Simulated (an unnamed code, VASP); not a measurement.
**One calculation of LiH, two programs**

```
Li H
1.0
     2.70703    0.00000    0.00000
     0.00000    2.70703    0.00000
     0.00000    0.00000    2.70703
Li H
1 1
Direct
  0.00000 0.00000 0.00000
  0.50000 0.50000 0.50000
```

Alike in both runs: task relaxation of cell and atoms; functional PBE; k mesh 10 × 10 × 10; occupations gaussian, width 0.02 eV; no spin polarisation.

|  | VASP | unnamed code |
| --- | --- | --- |
| version | VASP 6.6.1 | unnamed code |
| potentials or method | VASP PAW PBE potentials, release 64 (Li_sv, H), cutoff 750 eV | scalar-relativistic, plane waves, PAW |
| valence electrons in the cell | 4 | 4 |

|  | VASP | unnamed code | unnamed code less VASP |
| --- | --- | --- | --- |
| gap on the k mesh at the Fermi level, each at its own relaxed structure (eV) | 0.71 | 0.71 | -0.004 |
| relaxed volume (Å³/atom) | 7.86 | 7.88 | +0.018 |
| relaxed cell length with the largest relative difference (Å) | 2.505 | 2.507 | +0.0019 |

Noted on VASP's run: the volume moved by over 15 %.

How long it took:

|  | VASP | unnamed code |
| --- | --- | --- |
| wall time | not given | 4.6 s |
| run on | 1 core | 1 thread |
| processor | Intel Xeon 8259CL | Arm Neoverse V1 |
| launch command | `mpirun -np 1 vasp_std > vasp.out` | `dft run input.yaml --threads 1 --pin off --max-ram 2560MiB --backend cpu --events-out ev --progress --plain --runs-dir out` |

Each time is that of a single run on a shared host, so it is rough. The unnamed code's time covers its whole relaxation, of 7 steps. The unnamed code was a development build. These times show the scale of the cost.
